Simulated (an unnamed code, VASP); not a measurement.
One calculation of TaN, two programs

The input INCAR:

```
PREC = Accurate ; ENCUT = 600
EDIFF = 1E-7 ; ISMEAR = 0
SIGMA = 0.1 ; LREAL = False
LASPH = True ; NELM = 120
ALGO = Normal ; ISIF = 3
LWAVE = False ; LCHARG = False
GGA = PS ; IBRION = 2
NSW = 100 ; EDIFFG = -0.05
GGA_COMPAT = False ; NELMIN = 4
```

File KPOINTS:

```
Automatic mesh
0
Gamma
  8 8 8
```

File POSCAR:

```
TaN
1.0
    0.0000000000      2.2113230000      2.2113230000
    2.2113230000      0.0000000000      2.2113230000
    2.2113230000      2.2113230000      0.0000000000
Ta N
1 1
Direct
    0.5000000000      0.5000000000      0.5000000000
    0.0000000000      0.0000000000      0.0000000000
```

Input for the unnamed code:

```yaml
crystal:
  lattice:
    - [0.0, 2.211323, 2.211323]
    - [2.211323, 0.0, 2.211323]
    - [2.211323, 2.211323, 0.0]
  atoms:
    - { symbol: Ta, position: [0.5, 0.5, 0.5] }
    - { symbol: "N", position: [0.0, 0.0, 0.0] }
basis:
  ecutwfc: 420
kpoints:
  mp_grid: { grid: [8, 8, 8] }
hamiltonian:
  xc: pbesol
  pseudopotentials: { kind: paw, paw: { folder: soft_1 } }
scf:
  occupations: { method: gaussian, width: 0.1 }
output:
  forces: true
  stress: true
  eigenvalues: true
relax:
  adjacent_minimum: "off"
  f_tol: 0.05
  max_steps: 80
  cell: { stress_tol: 0.5 }
```

Alike in both runs: task relaxation of cell and atoms; functional PBEsol; k mesh 8 × 8 × 8; occupations gaussian, width 0.1 eV; no spin polarisation.

|  | VASP | unnamed code |
| --- | --- | --- |
| version | VASP 6.6.1 | unnamed code |
| potentials or method | VASP PAW PBE potentials, release 64 (Ta_pv, N) | scalar-relativistic, plane waves, PAW |
| plane-wave cutoff (eV) | 600 | 420 |
| valence electrons in the cell | 16 | 18 |

The unnamed code gave:

* gap on the k mesh at the Fermi level, each at its own relaxed structure (eV): none
* relaxed volume (Å³/atom): 10.48
* relaxed length of the cell vector where the two differ most in proportion (Å): 3.095

Task: What did VASP give for the same quantities?

Result: gap on the k mesh at the Fermi level, each at its own relaxed structure (eV): none; relaxed volume (Å³/atom): 10.51; relaxed length of the cell vector where the two differ most in proportion (Å): 3.098.

VASP's potentials were made for PBE, not for PBEsol, and the unnamed code warns of the same on its side. A gap of «none» marks a metal or a gap that the smearing closes. VASP's potentials hold 16 valence electrons a cell and the unnamed code's 18, so a difference there can come from the potentials and not from the codes.

Spin-orbit coupling is off throughout. Noted on VASP's run: the highest band is partly filled, so the run has too few bands.

Run times:

|  | unnamed code | VASP |
| --- | --- | --- |
| wall time | 9.1 s | not given |
| run on | 2 threads | 1 core |
| processor | Intel Xeon at 2.6 GHz (Ice Lake) | Intel Xeon 8481C |
| launch command | `dft run input.yaml --threads 2 --pin off --max-ram 6144MiB --backend cpu --events-out ev --progress --plain --runs-dir out` | `mpirun -np 1 vasp_std > vasp.out` |

Each run was timed once on a shared host, so it is rough. The unnamed code's time covers its whole relaxation, of 4 steps. The unnamed code was a development build. These times show the scale of the cost.
